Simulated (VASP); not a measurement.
A run of VASP 6.6.1 is set up as follows.

INCAR

```
  ALGO = Normal
  EDIFF = 1E-8
  ENCUT = 600
  GGA = PS
  GGA_COMPAT = F
  IBRION = 6
  ISIF = 3
  ISMEAR = -1
  LASPH = T
  LCHARG = T
  LREAL = F
  LWAVE = F
  NBANDS = 16
  NELM = 120
  NFREE = 2
  NSW = 1
  POTIM = 0.015
  PREC = Accurate
  SIGMA = 0.1
```

The input KPOINTS:

```
k-points
0
Gamma
  18 18 18
```

POSCAR

```
ZrN
1.0
    0.0000000000      2.2735570546      2.2735570546
    2.2735570546      0.0000000000      2.2735570546
    2.2735570546      2.2735570546      0.0000000000
Zr N
1 1
Direct
    0.5000000000      0.5000000000      0.5000000000
    0.0000000000      0.0000000000      0.0000000000
```

Potentials or basis: VASP PAW PBE potentials, release 64 (Zr_sv, N).

Launch:

```bash
$ cat potpaw_PBE.64/Zr_sv/POTCAR potpaw_PBE.64/N/POTCAR > POTCAR
$ mpirun -np 1 vasp_std > vasp.out
```

(1) What does it give for the elastic constants C11, C12, C44?

(2) What does it give for the Voigt bulk modulus?

(3) Estimate the highest phonon frequency at Γ.

Answers

(1) 593, 115, 124 GPa.

(2) 275 GPa.

(3) 505 cm⁻¹.

Pressure term: the cell is under a pressure of 1.3 GPa, the mean of the first three numbers on OUTCAR's first "in kB" line. VASP's IBRION = 6 tables leave the pressure out of the nine constants of the upper-left block (C11, C12, …, C33). This is a convention, and it matters only for a stressed cell: the moduli and the test of stability need the slopes of stress against strain, which include it. So 1.3 GPa was added to those nine, and the others, such as C44, are unchanged. That makes C11 593 GPa in place of 592, and the Voigt bulk modulus 275 GPa in place of 273.

Caveat: the cell is under stress, which shifts elastic constants; the PAW data sets were made with another functional, which shifts forces and pressure a little.

The PBEsol elastic-constant run behind this (2 atoms in its input) took 98 min (wall time) on one MPI rank of virtual AMD Turin. The host was shared, so the time is rough.
